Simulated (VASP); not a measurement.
# Cu3N (Pm-3m) in VASP: a series of runs, part 3 of 3

VASP 6.6.1. Earlier steps stand in the parts before.

## Step 4: Single point, RPBE+D4

This run uses another cell than the first one, of 13.54 Å³/atom.

Contents of INCAR:

```
PREC = Accurate ; ENCUT = 600
EDIFF = 1E-6 ; ISMEAR = -1
SIGMA = 0.05 ; LREAL = False
LASPH = True ; NELM = 120
ALGO = Normal ; ISIF = 2
LWAVE = False ; LCHARG = True
GGA = RP ; IVDW = 13
LELF = True ; LVHAR = True
NBANDS = 27 ; GGA_COMPAT = False
```

Contents of KPOINTS:

```
Automatic mesh
0
Gamma
  7 7 7
```

Contents of POSCAR:

```
Cu3N
1.0
    3.7833167814      0.0000000000      0.0000000000
    0.0000000000      3.7833167814      0.0000000000
    0.0000000000      0.0000000000      3.7833167814
Cu N
3 1
Direct
    0.0000000000      0.0000000000      0.5000000000
    0.0000000000      0.5000000000      0.0000000000
    0.5000000000      0.0000000000      0.0000000000
    0.0000000000      0.0000000000      0.0000000000
```

Potentials or basis: VASP PAW PBE potentials, release 64 (Cu, N).

Launch:

```sh
cat potpaw_PBE.64/Cu/POTCAR potpaw_PBE.64/N/POTCAR > POTCAR
mpirun -np 1 vasp_std > vasp.out
```

OUTCAR:

```text
PREC = Accurate
   ENCUT = 600
   EDIFF = 1E-6
   ISMEAR = -1
   LREAL = False
   LASPH = True
   NELM = 120
   ISIF = 2
   GGA = RP
   IVDW = 13

 ion  position               nearest neighbor table
   1  0.000  0.000  0.500-   4 1.89   4 1.89   2 2.68   2 2.68   3 2.68   3 2.68   2 2.68   2 2.68
                             3 2.68   3 2.68
   2  0.000  0.500  0.000-   4 1.89   4 1.89   1 2.68   1 2.68   1 2.68   3 2.68   3 2.68   1 2.68
                             3 2.68   3 2.68
   3  0.500  0.000  0.000-   4 1.89   4 1.89   1 2.68   1 2.68   2 2.68   1 2.68   2 2.68   2 2.68
                             1 2.68   2 2.68
   4  0.000  0.000  0.000-   1 1.89   2 1.89   3 1.89   1 1.89   2 1.89   3 1.89

  LATTYP: Found a simple cubic cell.
 ALAT       =     3.7833167814

  Lattice vectors:

 A1 = (   3.7833167814,   0.0000000000,   0.0000000000)
 A2 = (   0.0000000000,   3.7833167814,   0.0000000000)
 A3 = (   0.0000000000,   0.0000000000,   3.7833167814)

Analysis of symmetry for initial positions (statically):
=====================================================================
 Subroutine PRICEL returns:
 Original cell was already a primitive cell.

 Routine SETGRP: Setting up the symmetry group for a
 simple cubic supercell.

 Subroutine GETGRP returns: Found 48 space group operations
 (whereof 48 operations were pure point group operations)
 out of a pool of 48 trial point group operations.

The static configuration has the point symmetry O_h .

Analysis of symmetry for dynamics (positions and initial velocities):
=====================================================================
 Subroutine PRICEL returns:
 Original cell was already a primitive cell.

 Routine SETGRP: Setting up the symmetry group for a
 simple cubic supercell.

 Subroutine GETGRP returns: Found 48 space group operations
 (whereof 48 operations were pure point group operations)
[... 118 lines left out ...]
   IALGO  =     38    algorithm
   IMIX   =      4    mixing-type and parameters
     AMIX     =   0.40;   BMIX     =  1.00
     AMIX_MAG =   1.60;   BMIX_MAG =  1.00
  volume/ion in A,a.u.               =      13.54        91.36
  Fermi-wavevector in a.u.,A,eV,Ry     =   1.454778  2.749131 28.795076  2.116378
  Thomas-Fermi vector in A             =   2.571889
   LORBIT       =      0    0 simple, 1 ext, 2 COOP (PROOUT), +10 PAW based schemes
   GGA     = RP    functional components
   LHFCALC =     F    Hartree Fock is set to
   AEXX    =    0.0000 exact exchange contribution
   IVDW    =    13    specifies the selected vdW correction
   LEPSILON=     F    determine dielectric tensor
   LRPA    =     F    only Hartree local field effects (RPA)
 non-spin polarized calculation
  energy-cutoff  :      600.00
  volume of cell :       54.15
 maximum number of plane-waves:      1839
 NGX is ok and might be reduce to    30
   NGX = 15   NGY = 15   NGZ = 15

 number of electron      38.0000000 magnetization

 Free energy of the ion-electron system (eV)
  ---------------------------------------------------
  ext. energy  EPLUGINS =         0.00000000
  ---------------------------------------------------
  free energy    TOTEN  =       -16.51528034 eV

  energy without entropy =      -16.51527010  energy(sigma->0) =      -16.51527522

 E-fermi :   5.5915     XC(G=0): -10.7632

 val. band max:        5.0916551544   @ k =   0.4286   0.4286   0.4286
 cond. band min:       6.0489532261   @ k =   0.4286   0.4286   0.0000
 fundamental gap:      0.9572980718
 Fermi energy:         5.5915156067

 k-point     1 :       0.0000    0.0000    0.0000
  band No.  band energies     occupation
      1     -11.7841      2.00000
      2      -0.0409      2.00000
      3       0.4317      2.00000
      4       0.4317      2.00000
      5       0.4317      2.00000
      6       1.3517      2.00000
[... 589 lines left out ...]
     26      13.4055      0.00000
     27      17.0352      0.00000

------------------------ aborting loop because EDIFF is reached ----------------------------------------

  DFT-D4 for vdW energy calculation

  Edisp (eV):   -2.95586

  FORCE on cell =-STRESS in cart. coord.  units (eV):
  Direction    XX          YY          ZZ          XY          YZ          ZX
  --------------------------------------------------------------------------------------
  -------------------------------------------------------------------------------------
  Total       0.19581     0.19581     0.19581     0.00000    -0.00000     0.00000
  in kB       5.79340     5.79340     5.79340     0.00000    -0.00000     0.00000
  external pressure =        5.79 kB  Pullay stress =        0.00 kB

 VOLUME and BASIS-vectors are now :
 -----------------------------------------------------------------------------
  energy-cutoff  :      600.00
  volume of cell :       54.15
      direct lattice vectors                 reciprocal lattice vectors
     3.783316781  0.000000000  0.000000000     0.264318337  0.000000000  0.000000000
     0.000000000  3.783316781  0.000000000     0.000000000  0.264318337  0.000000000
     0.000000000  0.000000000  3.783316781     0.000000000  0.000000000  0.264318337

 POSITION                                       TOTAL-FORCE (eV/Angst)
 -----------------------------------------------------------------------------------
      0.00000      0.00000      1.89166         0.000000      0.000000      0.000000
      0.00000      1.89166      0.00000         0.000000      0.000000      0.000000
      1.89166      0.00000      0.00000         0.000000      0.000000      0.000000
      0.00000      0.00000      0.00000         0.000000      0.000000      0.000000
 -----------------------------------------------------------------------------------
    total drift:                                0.000000      0.000000      0.000000

  FREE ENERGIE OF THE ION-ELECTRON SYSTEM (eV)
  ---------------------------------------------------
  free  energy   TOTEN  =       -19.4711408658 eV

  energy  without entropy=      -19.4711306313  energy(sigma->0) =      -19.47113575
```

OSZICAR:

```text
N       E                     dE             d eps       ncg     rms          rms(c)
DAV:   1     0.307804960936E+03    0.30780E+03   -0.19233E+04  1120   0.250E+03
DAV:   2     0.169906350325E+02   -0.29081E+03   -0.27705E+03  1086   0.387E+02
DAV:   3    -0.193142494960E+02   -0.36305E+02   -0.34687E+02  1369   0.167E+02
DAV:   4    -0.209619518034E+02   -0.16477E+01   -0.16324E+01  1520   0.383E+01
DAV:   5    -0.209780042450E+02   -0.16052E-01   -0.16049E-01  1481   0.385E+00    0.152E+01
DAV:   6    -0.184508039531E+02    0.25272E+01   -0.32597E+01  1448   0.127E+02    0.928E+00
DAV:   7    -0.165235773048E+02    0.19272E+01   -0.84779E+00  1350   0.711E+01    0.262E+00
DAV:   8    -0.165387451491E+02   -0.15168E-01   -0.52653E-01  1255   0.523E+00    0.155E+00
DAV:   9    -0.165158028452E+02    0.22942E-01   -0.30868E-02  1558   0.255E+00    0.242E-01
DAV:  10    -0.165153122998E+02    0.49055E-03   -0.57014E-03  1430   0.996E-01    0.106E-01
DAV:  11    -0.165153081500E+02    0.41497E-05   -0.11911E-03  1589   0.516E-01    0.564E-02
DAV:  12    -0.165152789811E+02    0.29169E-04   -0.27246E-04  1610   0.183E-01    0.121E-02
DAV:  13    -0.165152793336E+02   -0.35240E-06   -0.34412E-05  1340   0.603E-02    0.832E-03
DAV:  14    -0.165152810893E+02   -0.17558E-05   -0.93914E-06  1101   0.300E-02    0.715E-03
DAV:  15    -0.165152803378E+02    0.75153E-06   -0.30084E-06  1105   0.283E-02
   1 F= -.19471141E+02 E0= -.19471136E+02  d E =-.102345E-04
```

Run time: 65 s. Hardware: 1 thread of Intel Xeon 8259CL, shared host; peak memory 0.18 GiB.

What came out:

```
Free energy                : -19.4711 eV
Pressure                   : 0.6 GPa
Band gap on the k mesh     : 0.96 eV (least direct gap 1.35 eV)
Dispersion energy per atom : -0.739 eV
```

Levels at points of the mesh, in eV from the valence-band top:
```
           k point  band 16  band 17  band 18  band 19  band 20  band 21  band 22  band 23
(0.00, 0.00, 0.00)    -1.63    -1.63    -1.63    -1.59     1.31     5.68     5.68     6.93
```

Caveat: the PAW data sets were made with another functional, which shifts forces and pressure a little; an odd mesh through Γ misses points on the zone boundary, where band edges can lie.

## Step 5: Relaxation of cell and atoms, PBE

This run uses another cell than the first one, of 13.79 Å³/atom.

Contents of INCAR:

```
PREC = Accurate
ENCUT = 600
EDIFF = 1E-7
ISMEAR = -1
SIGMA = 0.05
LREAL = False
LASPH = True
NELM = 120
ALGO = Normal
ISIF = 3
LWAVE = False
LCHARG = False
GGA = PE
IBRION = 2
NSW = 60
EDIFFG = -0.01
GGA_COMPAT = False
NELMIN = 4
```

Contents of KPOINTS:

```
regular mesh
0
Gamma
  5 5 5
```

Contents of POSCAR:

```
Cu3N
1.0
    3.8070000000      0.0000000000      0.0000000000
    0.0000000000      3.8070000000      0.0000000000
    0.0000000000      0.0000000000      3.8070000000
Cu N
3 1
Direct
    0.0000000000      0.0000000000      0.5000000000
    0.0000000000      0.5000000000      0.0000000000
    0.5000000000      0.0000000000      0.0000000000
    0.0000000000      0.0000000000      0.0000000000
```

Launch:

```sh
cat potpaw_PBE.64/Cu/POTCAR potpaw_PBE.64/N/POTCAR > POTCAR
mpirun -np 1 vasp_std > vasp.out
```

Run time: 86 s. Hardware: 1 thread of Intel Xeon 8259CL, shared host; peak memory 0.17 GiB.

Results (log left out):

```yaml
Free_energy: -18.4063 eV
Relaxed_volume: 14.06 Å³/atom
Relaxed_cell: a = 3.831 Å, b = 3.831 Å, c = 3.831 Å, α = 90.00°, β = 90.00°, γ = 90.00°
Space_group_after_relaxing_to_0.1_Å: Pm-3m (No. 221)
Energy_gained_by_relaxing: 1.9 meV/atom
Ionic_steps: 3
Pressure_after_relaxing: 0.0 GPa
Band_gap_on_the_k_mesh: 1.30 eV (least direct gap 1.82 eV)
```

The path:
| step | energy change (eV) | largest force (eV/Å) | pressure (GPa) | volume (Å³) |
| --- | --- | --- | --- | --- |
| 1 | 0.0000 | 0.0000 | 2.27 | 55.18 |
| 2 | -0.0058 | 0.0000 | -1.02 | 56.75 |
| 3 | -0.0074 | 0.0000 | 0.00 | 56.24 |

Final structure:
```yaml
crystal:
  lattice:
    - [3.83130, 0.00000, 0.00000]
    - [0.00000, 3.83130, 0.00000]
    - [0.00000, 0.00000, 3.83130]
  atoms:
    - { symbol: Cu, position: [0.00000, 0.00000, 0.50000] }
    - { symbol: Cu, position: [0.00000, 0.50000, 0.00000] }
    - { symbol: Cu, position: [0.50000, 0.00000, 0.00000] }
    - { symbol: N, position: [0.00000, 0.00000, 0.00000] }
```

Levels at points of the mesh, in eV from the valence-band top:
```
           k point  band 15  band 16  band 17  band 18  band 19  band 20  band 21  band 22  band 23
(0.00, 0.00, 0.00)    -1.95    -1.44    -1.44    -1.44    -1.40     1.30     5.59     5.59     6.94
```

Caveat: an odd mesh through Γ misses points on the zone boundary, where band edges can lie.

## Step 6: Relaxation of cell and atoms, PBE, target pressure 2 GPa, at which the enthalpy is minimised

This run uses another cell than the first one, of 13.79 Å³/atom.

Contents of INCAR:

```
SYSTEM = Cu3N
ALGO = Normal ; EDIFF = 1E-7
EDIFFG = -0.01 ; ENCUT = 600
GGA = PE ; GGA_COMPAT = .FALSE.
IBRION = 2 ; ISIF = 3
ISMEAR = -1 ; LASPH = .TRUE.
LCHARG = .FALSE. ; LREAL = .FALSE.
LWAVE = .FALSE. ; NELM = 120
NELMIN = 4 ; NSW = 60
PREC = Accurate ; PSTRESS = 20.0
SIGMA = 0.05
```

Contents of KPOINTS:

```
k-points
0
G
  5 5 5
  0 0 0
```

POSCAR is that of step 5.

Potentials or basis: VASP PAW PBE potentials, release 64 (Cu, N).

Launch:

```sh
cat potpaw_PBE.64/Cu/POTCAR potpaw_PBE.64/N/POTCAR > POTCAR
mpirun -np 1 vasp_std > vasp.out
```

Run time: 65 s. Hardware: 1 thread of Intel Xeon 8259CL, shared host; peak memory 0.17 GiB.

It converged, with:

* Free energy: -18.4005 eV
* Relaxed volume: 13.83 Å³/atom
* Relaxed cell: a = 3.810 Å, b = 3.810 Å, c = 3.810 Å, α = 90.00°, β = 90.00°, γ = 90.00°
* Space group after relaxing (to 0.1 Å): Pm-3m (No. 221)
* Energy change on relaxing (the run minimises the enthalpy): -0.4 meV/atom
* Ionic steps: 3
* Pressure after relaxing: 2.0 GPa
* Band gap on the k mesh: 1.37 eV (least direct gap 1.81 eV)

Step by step:
| step | energy change (eV) | largest force (eV/Å) | pressure (GPa) | volume (Å³) |
| --- | --- | --- | --- | --- |
| 1 | 0.0000 | 0.0000 | 2.27 | 55.18 |
| 2 | -0.0024 | 0.0000 | 1.88 | 55.36 |
| 3 | -0.0017 | 0.0000 | 2.00 | 55.30 |

Final structure:
```
Cu N
1.0
     3.80986    0.00000    0.00000
     0.00000    3.80986    0.00000
     0.00000    0.00000    3.80986
Cu N
3 1
Direct
  0.00000 0.00000 0.50000
  0.00000 0.50000 0.00000
  0.50000 0.00000 0.00000
  0.00000 0.00000 0.00000
```

Levels at points of the mesh, in eV from the valence-band top:
```tsv
k point	band 16	band 17	band 18	band 19	band 20	band 21	band 22	band 23
(0.00, 0.00, 0.00)	-1.47	-1.47	-1.47	-1.43	1.37	5.67	5.67	6.98
```

Caveat: the cell is relaxed towards a set pressure, so the run minimises the enthalpy, not the energy; an odd mesh through Γ misses points on the zone boundary, where band edges can lie. As with any semilocal functional, this PBE gap is likely too small.

## Step 7: Overview

```tsv
task	level	cell	k mesh	gap on the mesh (eV)	pressure (GPa)
single point	PBE	a = 3.804 Å, 4 atoms	5 × 5 × 5	1.38	2.8
single point	RPBE+D3(BJ)	a = 3.678 Å, 4 atoms	7 × 7 × 7	0.82	0.7
single point	RPBE+D4	a = 3.783 Å, 4 atoms	7 × 7 × 7	0.96	0.6
relaxation of cell and atoms	PBE	relaxed from a = 3.807 Å, 4 atoms	5 × 5 × 5	1.30	0.0
relaxation of cell and atoms	PBE	relaxed to 2 GPa from a = 3.807 Å, 4 atoms	5 × 5 × 5	1.37	2.0
```

Alike in all rows: potentials or basis VASP PAW PBE potentials, release 64 (Cu, N); no spin polarisation; cutoff (eV) 600; smearing fermi-dirac 0.05 eV.

Caveats: an odd mesh through Γ misses points on the zone boundary, where band edges can lie; the PAW data sets were made with another functional, which shifts forces and pressure a little (at least some runs); the dispersion term is far too large for a dense solid, which distorts pressure and volume (at least some runs); the cell is relaxed towards a set pressure, so the run minimises the enthalpy, not the energy (at least some runs).

Total energies depend on the potentials used, so only differences within one code and one set of settings carry meaning.
